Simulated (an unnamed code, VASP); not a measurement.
One calculation of Ti3GePt, two programs

INCAR

```
SYSTEM = Ti3GePt
PREC = Accurate ; ENCUT = 600
EDIFF = 1E-6 ; ISMEAR = 0
SIGMA = 0.1 ; LREAL = .False.
LASPH = .True. ; NELM = 60
ALGO = Fast ; ISIF = 3
LWAVE = .False. ; LCHARG = .False.
GGA = PE ; IBRION = 2
NSW = 100 ; EDIFFG = -0.01
```

KPOINTS

```
Automatic mesh
0
Gamma
  8 8 8
  0 0 0
```

Contents of POSCAR:

```
Ti3GePt
1.0
    4.7779735209      0.0000000000      0.0000000000
    0.0000000000      4.7779735209      0.0000000000
    0.0000000000      0.0000000000      4.7779735209
Ti Ge Pt
3 1 1
Direct
    0.5000000000      0.0000000000      0.5000000000
    0.0000000000      0.5000000000      0.5000000000
    0.5000000000      0.5000000000      0.0000000000
    0.0000000000      0.0000000000      0.0000000000
    0.5000000000      0.5000000000      0.5000000000
```

Input for the unnamed code:

```yaml
crystal:
  lattice:
    - [4.7779735209, 0.0, 0.0]
    - [0.0, 4.7779735209, 0.0]
    - [0.0, 0.0, 4.7779735209]
  atoms:
    - { symbol: Ti, position: [0.5, 0.0, 0.5] }
    - { symbol: Ti, position: [0.0, 0.5, 0.5] }
    - { symbol: Ti, position: [0.5, 0.5, 0.0] }
    - { symbol: Ge, position: [0.0, 0.0, 0.0] }
    - { symbol: Pt, position: [0.5, 0.5, 0.5] }
basis:
  ecutwfc: 420
kpoints:
  mp_grid: { grid: [8, 8, 8] }
hamiltonian:
  xc: pbe
scf:
  occupations: { method: gaussian, width: 0.1 }
output:
  forces: true
  stress: true
  eigenvalues: true
  write_density: true
  write_potential: true
  elf: true
  volumetric_format: npy
relax:
  adjacent_minimum: "off"
  f_tol: 0.01
  max_steps: 80
  cell: { stress_tol: 0.05 }
```

Change from the starting cell: species swapped into the Tm3PbC type (Pm-3m, No. 221).

Alike in both runs: task relaxation of cell and atoms; functional PBE; k mesh 8 × 8 × 8; occupations gaussian, width 0.1 eV; no spin polarisation.

```csv
,VASP,unnamed code
version,VASP 6.6.1,unnamed code
potentials or method,"VASP PAW PBE potentials, release 64 (Ti_sv, Ge_d, Pt)","scalar-relativistic, plane waves, PAW"
plane-wave cutoff (eV),600,420
valence electrons in the cell,60,68
```

|  | VASP | unnamed code | unnamed code less VASP |
| --- | --- | --- | --- |
| gap on the k mesh at the Fermi level, each at its own relaxed structure (eV) | none | none | - |
| relaxed volume (Å³/atom) | 21.85 | 21.84 | -0.017 |
| relaxed length of the cell vector where the two differ most in proportion (Å) | 4.781 | 4.780 | -0.0012 |

A gap of «none» marks a metal or a gap that the smearing closes. VASP's potentials hold 60 valence electrons a cell and the unnamed code's 68, so a difference there can come from the potentials and not from the codes.

Spin-orbit coupling is off throughout.

Time and hardware:

|  | unnamed code | VASP |
| --- | --- | --- |
| wall time | 20 s | not given |
| run on | 1 thread | 1 core |
| processor | Intel Xeon Platinum 8488C (Sapphire Rapids) | Intel Xeon Platinum 8375C (Ice Lake) |
| launch command | `dft run input.yaml --threads 1 --pin off --max-ram 2560MiB --backend cpu --events-out ev --progress --plain --runs-dir out` | `mpirun -np 1 vasp_std > vasp.out` |

Each run was timed once on a host shared with other jobs, which can slow it. The unnamed code's time covers its whole relaxation, of 3 steps. The unnamed code was a development build. These times show the scale of the cost.
